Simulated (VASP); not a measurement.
Input of a VASP 6.6.1 run:

The input INCAR:

```
SYSTEM = Cr
PREC = Accurate
ENCUT = 520
EDIFF = 1E-7
ISMEAR = 0
SIGMA = 0.1
LREAL = .FALSE.
LASPH = .TRUE.
NELM = 100
ALGO = Normal
ISIF = 2
LWAVE = .FALSE.
LCHARG = .FALSE.
GGA = PE
NBANDS = 12
```

KPOINTS

```
Automatic mesh
0
G
  20 20 20
  0 0 0
```

File POSCAR:

```
Cr
1.0
   -1.4380140935      1.4380140935      1.4380140935
    1.4380140935     -1.4380140935      1.4380140935
    1.4380140935      1.4380140935     -1.4380140935
Cr
1
Direct
    0.0000000000      0.0000000000      0.0000000000
```

Potentials or basis: VASP PAW PBE potentials, release 64 (Cr_pv).

The run is started by

```console
$ cat potpaw_PBE.64/Cr_pv/POTCAR > POTCAR
$ mpirun -np 1 vasp_std > vasp.out
```

Problem. What does it give for the pressure?

Solution. -7.6 GPa.

Problem. Estimate the band gap on the k mesh.

Solution. Zero (band 6 reaches 12.90 eV, above the bottom of band 7 at 9.68 eV).

Caveat: the run has no spin polarisation. Spin polarisation is off, so any magnetic state and its effect on volume and gap are missing.

The PBE single point behind this took 32 s on one MPI rank of AMD EPYC 7R43 (Zen 3). The host was shared with other jobs, which can slow a run.
